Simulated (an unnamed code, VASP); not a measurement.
# Two plane-wave programs on K6SbP

```
K Sb P
1.0
     0.00000    6.56273    6.56273
     6.56273    0.00000    6.56273
     6.56273    6.56273    0.00000
K Sb P
6 1 1
Direct
  0.75945 0.24055 0.24055
  0.24055 0.75945 0.24055
  0.24055 0.75945 0.75945
  0.75945 0.24055 0.75945
  0.24055 0.24055 0.75945
  0.75945 0.75945 0.24055
  0.50000 0.50000 0.50000
  0.00000 0.00000 0.00000
```

Change from the starting cell: species swapped into the CaPbF6 type (Fm-3m, No. 225).

Alike in both runs: functional PBE; k mesh 4 × 4 × 4; occupations gaussian, width 0.1 eV; no spin polarisation.

The unnamed code relaxed the structure, and its values are those at the end. VASP's run is a single point on that final structure, the one shown.

|  | VASP | unnamed code |
| --- | --- | --- |
| version | VASP 6.6.1 | unnamed code |
| potentials or method | VASP PAW PBE potentials, release 64 (K_sv, Sb, P) | scalar-relativistic, plane waves, PAW |
| plane-wave cutoff (eV) | 520 | 420 |
| valence electrons in the cell | 64 | 74 |

```tsv
	VASP	unnamed code	unnamed code less VASP
gap on the k mesh at the Fermi level (eV)	none	none	-
pressure (GPa)	0.2	0.2	-0.01
rms of the force components (eV/Å)	0.014	0.014	0.0000
```

A gap of «none» marks a metal or a gap that the smearing closes. The functional is the same, so the differences come from potentials, cutoffs and numerics. VASP's potentials hold 64 valence electrons a cell and the unnamed code's 74, so a difference there can come from the potentials and not from the codes.

Neither program's run includes spin-orbit coupling.

How long it took:

|  | unnamed code | VASP |
| --- | --- | --- |
| wall time | 82 s | not given |
| run on | 1 thread | 1 core |
| processor | Arm Neoverse V2 | AMD EPYC 9R45 (Zen 5) |
| launch command | `dft run input.yaml --threads 1 --pin off --max-ram 2048MiB --backend cpu --events-out ev --progress --plain --runs-dir out` | `mpirun -np 1 vasp_std > vasp.out` |

Each run was timed once on a host shared with other jobs, which can slow it. The unnamed code's time covers its whole relaxation, of 9 steps. The unnamed code was a development build.
